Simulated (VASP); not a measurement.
# CoOs2 (P6/mmm) in VASP: a series of runs

CoOs2 is run at these levels: PBE; tasks: single point, relaxation of cell and atoms.

All numbers are computed with VASP 6.6.1; they aren't measurements. Logs are shortened: lines on timing, memory, paths and dates and some standing lists are left out, and cuts for length are marked.

### Step 1. The cell of the first run

It takes space group P6/mmm (No. 191, hexagonal). Conventional cell: a = 4.235 Å, b = 4.235 Å, c = 2.678 Å, α = 90.00°, β = 90.00°, γ = 120.00°. Within 3.5 Å of Co (site symmetry 6/mmm) lie 2 Co at 2.68 Å and 12 Os at 2.79 Å. Within 3.2 Å of Os (site symmetry -6m2) lie 5 Os at 2.45 to 2.68 Å and 6 Co at 2.79 Å.

### Step 2. Single point, PBE

Contents of INCAR:

```
ALGO = Normal ; EDIFF = 1E-7
ENCUT = 520 ; GGA = PE
ISIF = 2 ; ISMEAR = 0
LASPH = T ; LCHARG = T
LELF = T ; LREAL = F
LVHAR = T ; LWAVE = F
NBANDS = 20 ; NELM = 100
PREC = Accurate ; SIGMA = 0.1
```

Contents of KPOINTS:

```
k-points
0
Gamma
  6 6 6
```

Contents of POSCAR:

```
CoOs2
1.0
    4.2352309712      0.0000000000      0.0000000000
   -2.1176154856      3.6678176119      0.0000000000
    0.0000000000      0.0000000000      2.6783123407
Co Os
1 2
Direct
    0.0000000000      0.0000000000      0.0000000000
    0.3333333333      0.6666666667      0.5000000000
    0.6666666667      0.3333333333      0.5000000000
```

Potentials or basis: VASP PAW PBE potentials, release 64 (Co, Os).

On the command line:

```bash
> cat potpaw_PBE.64/Co/POTCAR potpaw_PBE.64/Os/POTCAR > POTCAR
> mpirun -np 1 vasp_std > vasp.out
```

OUTCAR:

```text
EDIFF = 1E-7
   ENCUT = 520
   GGA = PE
   ISIF = 2
   ISMEAR = 0
   LASPH = T
   LREAL = F
   NELM = 100
   PREC = Accurate

 ion  position               nearest neighbor table
   1  0.000  0.000  0.000-   2 2.79   3 2.79   2 2.79   3 2.79   2 2.79   2 2.79   3 2.79   3 2.79
                             3 2.79   3 2.79   2 2.79   2 2.79
   2  0.333  0.667  0.500-   3 2.45   3 2.45   3 2.45   1 2.79   1 2.79   1 2.79   1 2.79   1 2.79
                             1 2.79
   3  0.667  0.333  0.500-   2 2.45   2 2.45   2 2.45   1 2.79   1 2.79   1 2.79   1 2.79   1 2.79
                             1 2.79

  LATTYP: Found a hexagonal cell.
 ALAT       =     4.2352309712
 C/A-ratio  =     0.6323887313

  Lattice vectors:

 A1 = (   4.2352309712,   0.0000000000,   0.0000000000)
 A2 = (  -2.1176154856,   3.6678176119,   0.0000000000)
 A3 = (   0.0000000000,   0.0000000000,   2.6783123407)

Analysis of symmetry for initial positions (statically):
=====================================================================
 Subroutine PRICEL returns:
 Original cell was already a primitive cell.

 Routine SETGRP: Setting up the symmetry group for a
 hexagonal supercell.

 Subroutine GETGRP returns: Found 24 space group operations
 (whereof 24 operations were pure point group operations)
 out of a pool of 24 trial point group operations.

The static configuration has the point symmetry D_6h.

Analysis of symmetry for dynamics (positions and initial velocities):
=====================================================================
 Subroutine PRICEL returns:
 Original cell was already a primitive cell.

 Routine SETGRP: Setting up the symmetry group for a
 hexagonal supercell.

 Subroutine GETGRP returns: Found 24 space group operations
 (whereof 24 operations were pure point group operations)
 out of a pool of 24 trial point group operations.

The dynamic configuration has the point symmetry D_6h.

 Subroutine INISYM returns: Found 24 space group operations
 (whereof 24 operations are pure point group operations),
 and found     1 'primitive' translations

----------------------------------------------------------------------------------------

                                     Primitive cell

  volume of cell :      41.6051

  direct lattice vectors                    reciprocal lattice vectors
     4.235230971  0.000000000  0.000000000     0.236114631  0.136320846  0.000000000
    -2.117615486  3.667817612  0.000000000     0.000000000  0.272641692  0.000000000
     0.000000000  0.000000000  2.678312341     0.000000000  0.000000000  0.373369448

  length of vectors
     4.235230971  4.235230971  2.678312341     0.272641692  0.272641692  0.373369448

  position of ions in fractional coordinates (direct lattice)
     0.000000000  0.000000000  0.000000000
     0.333333333  0.666666667  0.500000000
     0.666666667  0.333333333  0.500000000

  ion indices of the primitive-cell ions
   primitive index   ion index
                 1           1
                 2           2
                 3           3

----------------------------------------------------------------------------------------

 KPOINTS: k-points

Automatic generation of k-mesh.
 Grid dimensions read from file:
 generate k-points for:    6    6    6

 Generating k-lattice:

  Cartesian coordinates                     Fractional coordinates (reciprocal lattice)
     0.039352439  0.022720141  0.000000000     0.166666667 -0.000000000  0.000000000
     0.000000000  0.045440282  0.000000000     0.000000000  0.166666667  0.000000000
     0.000000000  0.000000000  0.062228241     0.000000000  0.000000000  0.166666667

  Length of vectors
     0.045440282  0.045440282  0.062228241

  Shift w.r.t. Gamma in fractional coordinates (k-lattice)
     0.000000000  0.000000000  0.000000000

 Subroutine IBZKPT returns following result:
 ===========================================

 Found     28 irreducible k-points:

 Following reciprocal coordinates:
            Coordinates               Weight
  0.000000  0.000000  0.000000      1.000000
  0.166667  0.000000  0.000000      6.000000
  0.333333  0.000000  0.000000      6.000000
  0.500000  0.000000  0.000000      3.000000
  0.166667  0.166667  0.000000      6.000000
  0.333333  0.166667  0.000000     12.000000
[... 16 lines left out ...]
  0.166667  0.000000  0.500000      6.000000
  0.333333  0.000000  0.500000      6.000000
 [... further k-points ...]
   k-points           NKPTS =     28   k-points in BZ     NKDIM =     28   number of bands    NBANDS=     20
   number of dos      NEDOS =    301   number of ions     NIONS =      3
   total plane-waves  NPLWV =  20480
   dimension x,y,z NGX =    32 NGY =   32 NGZ =   20
   dimension x,y,z NGXF=    64 NGYF=   64 NGZF=   40
   ions per type =               1   2
   NGX,Y,Z   is equivalent  to a cutoff of  12.56, 12.56, 12.41 a.u.
   NGXF,Y,Z  is equivalent  to a cutoff of  25.12, 25.12, 24.83 a.u.
 SYSTEM =  unknown system
   PREC   = accura    normal or accurate (medium, high low for compatibility)
   ISTART =      0    job   : 0-new  1-cont  2-samecut
   ICHARG =      2    charge: 1-file 2-atom 10-const
   ISPIN  =      1    spin polarized calculation?
   LNONCOLLINEAR =      F non collinear calculations
   LSORBIT =      F    spin-orbit coupling
   LASPH  =      T    aspherical Exc in radial PAW
   ENCUT  =  520.0 eV  38.22 Ry    6.18 a.u.   7.87  7.87  4.98*2*pi/ulx,y,z
   NELM   =    100;   NELMIN=  2; NELMDL= -5     # of ELM steps
   EDIFF  = 0.1E-06   stopping-criterion for ELM
   LREAL  =      F    real-space projection
   EDIFFG = 0.1E-05   stopping-criterion for IOM
   NSW    =      0    number of steps for IOM
   IBRION =     -1    ionic relax: 0-MD 1-quasi-New 2-CG
   NFREE  =      0    steps in history (QN), initial steepest desc. (CG)
   ISIF   =      2    stress and relaxation
   ISYM   =      2    0-nonsym 1-usesym 2-fastsym
   POTIM  = 0.5000    time-step for ionic-motion
   TEBEG  =    0.0;   TEEND  =   0.0 temperature during run
   PSTRESS=    0.0 pullay stress
   NELECT =      25.0000    total number of electrons
   NUPDOWN=      -1.0000    fix difference up-down
   EMIN   =  10.00;   EMAX   =-10.00  energy-range for DOS
   EFERMI =   0.00;   METHOD = LEGACY
   ISMEAR =     0;   SIGMA  =   0.10  broadening in eV -4-tet -1-fermi 0-gaus
   EFERMI_NEDOS =   21; number of points for ismear=-14 and -15
   IALGO  =     38    algorithm
   IMIX   =      4    mixing-type and parameters
     AMIX     =   0.40;   BMIX     =  1.00
     AMIX_MAG =   1.60;   BMIX_MAG =  1.00
  volume/ion in A,a.u.               =      13.87        93.59
  Fermi-wavevector in a.u.,A,eV,Ry     =   1.381464  2.610588 25.965930  1.908442
  Thomas-Fermi vector in A             =   2.506246
   LORBIT       =      0    0 simple, 1 ext, 2 COOP (PROOUT), +10 PAW based schemes
   GGA     = PE    functional components
   LHFCALC =     F    Hartree Fock is set to
   AEXX    =    0.0000 exact exchange contribution
   IVDW    =     0    specifies the selected vdW correction
   LEPSILON=     F    determine dielectric tensor
   LRPA    =     F    only Hartree local field effects (RPA)
 non-spin polarized calculation
 Gauss-broadening in eV      SIGMA  =   0.10
  energy-cutoff  :      520.00
  volume of cell :       41.61
 maximum number of plane-waves:      1144
 NGX is ok and might be reduce to    32
   NGX = 15   NGY = 15   NGZ =  9

 number of electron      25.0000004 magnetization

 Free energy of the ion-electron system (eV)
  ---------------------------------------------------
  ext. energy  EPLUGINS =         0.00000000
  ---------------------------------------------------
  free energy    TOTEN  =       -27.97318835 eV

  energy without entropy =      -27.93113423  energy(sigma->0) =      -27.95216129

 E-fermi :   8.8294     XC(G=0): -13.4345

 val. band max:        8.8208722088   @ k =   0.1667   0.1667   0.3333
 cond. band min:       8.8306856191   @ k =   0.1667   0.0000   0.5000
 fundamental gap:      0.0098134103
 Fermi energy:         8.8294326827

 k-point     1 :       0.0000    0.0000    0.0000
  band No.  band energies     occupation
      1      -1.0922      2.00000
      2       2.7137      2.00000
      3       4.5552      2.00000
      4       4.9117      2.00000
      5       4.9117      2.00000
      6       5.6153      2.00000
[... 12 lines left out ...]
     19      15.9450      0.00000
     20      18.2098      0.00000

 k-point     2 :       0.1667    0.0000    0.0000
  band No.  band energies     occupation
      1      -0.6857      2.00000
      2       2.8984      2.00000
      3       3.8501      2.00000
      4       4.2372      2.00000
      5       4.4808      2.00000
      6       5.8783      2.00000
[... 12 lines left out ...]
     19      16.1559      0.00000
     20      18.9167      0.00000

 k-point     3 :       0.3333    0.0000    0.0000
  band No.  band energies     occupation
      1       0.4048      2.00000
      2       2.6955      2.00000
      3       3.3139      2.00000
      4       3.5197      2.00000
      5       4.1326      2.00000
      6       5.4351      2.00000
[... 12 lines left out ...]
     19      17.2956      0.00000
     20      20.5540      0.00000

 k-point     4 :       0.5000    0.0000    0.0000
  band No.  band energies     occupation
      1       1.4767      2.00000
      2       2.2192      2.00000
      3       2.5036      2.00000
      4       4.0268      2.00000
      5       4.0322      2.00000
      6       4.7954      2.00000
[... 12 lines left out ...]
     19      17.5344      0.00000
     20      22.5781      0.00000

 k-point     5 :       0.1667    0.1667    0.0000
  band No.  band energies     occupation
      1       0.0612      2.00000
      2       2.9033      2.00000
      3       3.3161      2.00000
      4       3.4784      2.00000
      5       4.3872      2.00000
      6       6.0021      2.00000
[... 12 lines left out ...]
     19      17.7136      0.00000
     20      19.4049      0.00000

 k-point     6 :       0.3333    0.1667    0.0000
  band No.  band energies     occupation
      1       1.2401      2.00000
      2       2.1561      2.00000
      3       2.6847      2.00000
      4       3.9013      2.00000
      5       4.2293      2.00000
      6       5.4884      2.00000
[... 12 lines left out ...]
     19      18.6779      0.00000
     20      21.1846      0.00000

 k-point     7 :       0.3333    0.3333    0.0000
  band No.  band energies     occupation
      1       1.8084      2.00000
      2       2.0869      2.00000
      3       2.0869      2.00000
      4       4.1985      2.00000
      5       4.1985      2.00000
      6       6.1569      2.00000
[... 12 lines left out ...]
     19      20.5859      0.00000
     20      21.5336      0.00000
[... 277 lines left out ...]
 k-point    20 :       0.3333    0.1667    0.3333
  band No.  band energies     occupation
      1       2.5046      2.00000
      2       3.1923      2.00000
      3       3.4846      2.00000
      4       3.7342      2.00000
      5       4.6692      2.00000
      6       5.1008      2.00000
[... 12 lines left out ...]
     19      17.4859      0.00000
     20      18.6606      0.00000

 k-point    21 :       0.3333    0.3333    0.3333
  band No.  band energies     occupation
      1       2.3010      2.00000
      2       3.2077      2.00000
      3       3.8625      2.00000
      4       3.8625      2.00000
      5       4.9019      2.00000
      6       4.9019      2.00000
[... 12 lines left out ...]
     19      17.4759      0.00000
     20      19.7331      0.00000

 k-point    22 :       0.0000    0.0000    0.5000
  band No.  band energies     occupation
      1       2.3439      2.00000
      2       2.8442      2.00000
      3       2.8442      2.00000
      4       4.7338      2.00000
      5       4.7338      2.00000
      6       5.4532      2.00000
[... 12 lines left out ...]
     19      18.3425      0.00000
     20      19.7972      0.00000

 k-point    23 :       0.1667    0.0000    0.5000
  band No.  band energies     occupation
      1       2.5658      2.00000
      2       2.7988      2.00000
      3       2.9065      2.00000
      4       4.6163      2.00000
      5       4.6284      2.00000
      6       4.7379      2.00000
[... 12 lines left out ...]
     19      18.1483      0.00000
     20      18.1896      0.00000

 k-point    24 :       0.3333    0.0000    0.5000
  band No.  band energies     occupation
      1       2.7074      2.00000
      2       2.7125      2.00000
      3       3.1291      2.00000
      4       4.3171      2.00000
      5       4.4217      2.00000
      6       4.7076      2.00000
[... 12 lines left out ...]
     19      16.1820      0.00000
     20      16.7567      0.00000

 [... further k-points ...]

------------------------ aborting loop because EDIFF is reached ----------------------------------------

  FORCE on cell =-STRESS in cart. coord.  units (eV):
  Direction    XX          YY          ZZ          XY          YZ          ZX
  --------------------------------------------------------------------------------------
  -------------------------------------------------------------------------------------
  Total       -0.1028765     -0.1028765     -0.0846203      0.0000000      0.0000000     -0.0000000
  in kB       -3.9616912     -3.9616912     -3.2586596      0.0000000      0.0000000     -0.0000000
  external PRESSURE =      -3.7273473 kB  Pullay stress =       0.0000000 kB

 VOLUME and BASIS-vectors are now :
 -----------------------------------------------------------------------------
  energy-cutoff  :      520.00
  volume of cell :       41.61
      direct lattice vectors                 reciprocal lattice vectors
     4.235230971  0.000000000  0.000000000     0.236114631  0.136320846  0.000000000
    -2.117615486  3.667817612  0.000000000     0.000000000  0.272641692  0.000000000
     0.000000000  0.000000000  2.678312341     0.000000000  0.000000000  0.373369448

 POSITION                                       TOTAL-FORCE (eV/Angst)
 -----------------------------------------------------------------------------------
      0.00000      0.00000      0.00000         0.000000      0.000000      0.000000
     -0.00000      2.44521      1.33916         0.000000      0.000000      0.000000
      2.11762      1.22261      1.33916        -0.000000     -0.000000      0.000000
 -----------------------------------------------------------------------------------
    total drift:                               -0.000000      0.000000      0.000000

  FREE ENERGIE OF THE ION-ELECTRON SYSTEM (eV)
  ---------------------------------------------------
  free  energy   TOTEN  =       -27.9731883530 eV

  energy  without entropy=      -27.9311342255  energy(sigma->0) =      -27.95216129
```

It took 27 s on 1 thread of AMD EPYC 7R13 (Zen 3), shared host; peak memory 0.14 GiB.

What came out:

| Quantity | Value |
| --- | --- |
| Free energy | -27.9732 eV |
| Pressure | -0.4 GPa |
| Band gap on the k mesh | zero (an odd number of electrons rules out a gap without spin polarisation) |

Caveat: the k points lie up to 0.39 Å⁻¹ apart, too coarse for converged energies and pressures of a metal; spin-orbit coupling is left out, which moves the levels of the heavy elements; the run has no spin polarisation. Spin polarisation is off, so any magnetic state and its effect on volume and gap are missing.

### Step 3. Relaxation of cell and atoms, PBE

This run uses another cell than the first one, of 11.46 Å³/atom.

Contents of INCAR:

```
PREC = Accurate
ENCUT = 600
EDIFF = 1E-6
ISMEAR = 0
SIGMA = 0.1
LREAL = F
LASPH = T
NELM = 80
ALGO = Fast
ISIF = 3
LWAVE = F
LCHARG = F
GGA = PE
IBRION = 2
NSW = 90
EDIFFG = -0.04
```

Contents of KPOINTS:

```
Automatic mesh
0
Gamma
  6 6 6
```

Contents of POSCAR:

```
CoOs2
1.0
    3.3249065385      0.0000000000      0.0000000000
   -1.6624532693      2.8794535276      0.0000000000
    0.0000000000      0.0000000000      3.5900153655
Co Os
1 2
Direct
    0.0000000000      0.0000000000      0.0000000000
    0.3333333333      0.6666666667      0.5000000000
    0.6666666667      0.3333333333      0.5000000000
```

Potentials or basis: VASP PAW PBE potentials, release 64 (Co, Os).

On the command line:

```bash
> cat potpaw_PBE.64/Co/POTCAR potpaw_PBE.64/Os/POTCAR > POTCAR
> mpirun -np 1 vasp_std > vasp.out
```

It took 25 min on 1 thread of AMD EPYC 7R13 (Zen 3), shared host; peak memory 0.17 GiB.

Results (log left out):

- Free energy: -27.9637 eV
- Relaxed volume: 13.85 Å³/atom
- Relaxed cell: a = 4.231 Å, b = 4.231 Å, c = 2.679 Å, α = 90.00°, β = 90.00°, γ = 120.00°
- Space group after relaxing (to 0.1 Å): P6/mmm (No. 191)
- Pressure after relaxing: 0.0 GPa
- Band gap on the k mesh: zero (an odd number of electrons rules out a gap without spin polarisation)

Stress tensor (GPa, compression positive):
```
 0.11  0.00  0.00
 0.00  0.11  0.00
 0.00  0.00 -0.08
```

Final structure:
```
Co Os
1.0
     4.23109    0.00000    0.00000
    -2.11554    3.66423    0.00000
     0.00000    0.00000    2.67929
Co Os
1 2
Cartesian
  0.0000 0.0000 0.0000
  0.0000 2.4428 1.3396
  2.1155 1.2214 1.3396
```

Levels at points of the mesh, in eV from the Fermi level:
```
           k point  band 11  band 12  band 13  band 14  band 15  band 16
(0.00, 0.00, 0.00)    -1.37    -1.37    -1.14    -1.14     1.72     1.72
(0.50, 0.00, 0.00)    -1.03    -0.38     0.03     0.29     0.88     1.74
(0.00, 0.00, 0.50)    -0.20    -0.20     0.77     0.77     0.86     3.70
(0.50, 0.00, 0.50)    -0.75     0.01     0.55     1.15     3.06     4.59
```

Caveat: the k points lie up to 0.39 Å⁻¹ apart in the final cell, too coarse for converged energies and pressures of a metal; the volume moved by over 15 % at a fixed basis, so the end points are rough; spin-orbit coupling is left out, which moves the levels of the heavy elements; the run has no spin polarisation. Spin polarisation is off, so any magnetic state and its effect on volume and gap are missing.

### Step 4. Single point, PBE, collinear spin, ferromagnetic start

This run uses another cell than the first one, of 11.46 Å³/atom.

Contents of INCAR:

```
SYSTEM = CoOs2
ALGO = Normal ; EDIFF = 1E-6
ENCUT = 520 ; GGA = PE
ISIF = 2 ; ISMEAR = 0
ISPIN = 2 ; LASPH = .True.
LCHARG = .False. ; LMAXMIX = 4
LORBIT = 11 ; LREAL = .False.
LWAVE = .False. ; MAGMOM = 3 0 0
NBANDS = 24 ; NELM = 150
PREC = Accurate ; SIGMA = 0.1
```

Contents of KPOINTS:

```
k-points
0
Gamma
  6 6 6
  0 0 0
```

POSCAR is that of step 3.

On the command line:

```bash
> cat potpaw_PBE.64/Co/POTCAR potpaw_PBE.64/Os/POTCAR > POTCAR
> mpirun -np 1 vasp_std > vasp.out
```

Wall time 69 s (1 thread of AMD EPYC 7R13 (Zen 3), shared host); peak memory 0.16 GiB.

The run converged. Its results:

| Property | Result |
| --- | --- |
| Free energy | -12.3325 eV |
| Pressure | 252.0 GPa |
| Net moment | 0.00 μB per cell |

Stress tensor (GPa, compression positive):
```
355.94   0.00   0.00
  0.00 355.94   0.00
  0.00   0.00  44.10
```

Levels at points of the mesh, in eV from the Fermi level:
Spin up:
| k point | band 8 | band 9 | band 10 | band 11 | band 12 | band 13 | band 14 | band 15 | band 16 | band 17 |
| --- | --- | --- | --- | --- | --- | --- | --- | --- | --- | --- |
| (0.00, 0.00, 0.00) | -3.22 | -2.63 | -2.63 | -1.92 | -1.92 | -1.26 | 0.04 | 2.15 | 2.45 | 2.45 |
| (0.50, 0.00, 0.00) | -3.78 | -3.06 | -1.43 | -0.65 | -0.37 | 0.65 | 0.68 | 3.21 | 3.61 | 4.60 |
| (0.00, 0.00, 0.50) | -2.38 | -2.38 | -1.64 | -0.88 | -0.88 | -0.62 | -0.62 | -0.34 | -0.34 | 1.91 |
| (0.50, 0.00, 0.50) | -2.58 | -1.76 | -1.59 | -1.20 | -1.14 | -0.49 | 1.80 | 2.90 | 3.36 | 3.60 |
Spin down:
| k point | band 9 | band 10 | band 11 | band 12 | band 13 | band 14 | band 15 | band 16 |
| --- | --- | --- | --- | --- | --- | --- | --- | --- |
| (0.00, 0.00, 0.00) | -2.63 | -2.63 | -1.92 | -1.92 | -1.26 | 0.04 | 2.15 | 2.45 |
| (0.50, 0.00, 0.00) | -3.06 | -1.43 | -0.65 | -0.37 | 0.65 | 0.68 | 3.21 | 3.61 |
| (0.00, 0.00, 0.50) | -2.38 | -1.64 | -0.88 | -0.88 | -0.62 | -0.62 | -0.34 | -0.34 |
| (0.50, 0.00, 0.50) | -1.76 | -1.59 | -1.20 | -1.14 | -0.49 | 1.80 | 2.90 | 3.36 |

Caveat: the k points lie up to 0.36 Å⁻¹ apart; atoms lie so close that the PAW spheres overlap strongly, which falsifies energies and pressures; the moments typed at the start vanished in this run; spin-orbit coupling is left out, which moves the levels of the heavy elements.

The gap in the log of VASP goes by the Fermi energy; the results here count the filled bands.